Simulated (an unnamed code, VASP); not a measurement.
**One calculation of CdS, two programs**

```xyz
2
Lattice="0.0501 2.7034 2.7448 2.8138 0.0359 2.7590 2.7538 2.6576 0.0959" Properties=species:S:1:pos:R:3 pbc="T T T"
Cd   -0.0154   -0.0314    0.0900
S     2.8243    2.7298    2.7099
```

Change from the starting cell: all atoms moved at random, cell strained at random.

Alike in both runs: task single point; functional PBEsol; k mesh 12 × 12 × 12; occupations gaussian, width 0.05 eV; no spin polarisation.

|  | VASP | unnamed code |
| --- | --- | --- |
| version | VASP 6.6.1 | unnamed code |
| potentials or method | VASP PAW PBE potentials, release 64 (Cd, S) | scalar-relativistic, plane waves, PAW |
| plane-wave cutoff (eV) | 520 | 420 |
| valence electrons in the cell | 18 | 26 |

```csv
,VASP,unnamed code,unnamed code less VASP
gap on the k mesh at the Fermi level (eV),none,none,-
pressure (GPa),1.0,0.4,-0.56
"traceless stress, the component that is largest in VASP (GPa)",-2.81,-2.69,+0.114
rms of the force components (eV/Å),0.257,0.244,-0.0132
```

VASP's potentials were made for PBE, not for PBEsol. Atom by atom the forces differ by 0.013 eV/Å (rms over components). A gap of «none» marks a metal or a gap that the smearing closes. VASP's potentials hold 18 valence electrons a cell and the unnamed code's 26, so a difference there can come from the potentials and not from the codes.

Time and hardware:

|  | VASP | unnamed code |
| --- | --- | --- |
| wall time | not given | 26 s |
| run on | 1 core | 1 thread |
| processor | Intel Xeon 6975P-C (Granite Rapids) | not recorded |
| launch command | `mpirun -np 1 vasp_std > vasp.out` | `dft run input.yaml --threads 1 --pin off --max-ram 1331MiB --backend cpu --events-out ev --progress --plain --runs-dir out` |

Each time is that of a single run on a shared host, so it is rough. A run may also have computed things that aren't shown. The unnamed code was a development build. These times show the scale of the cost.
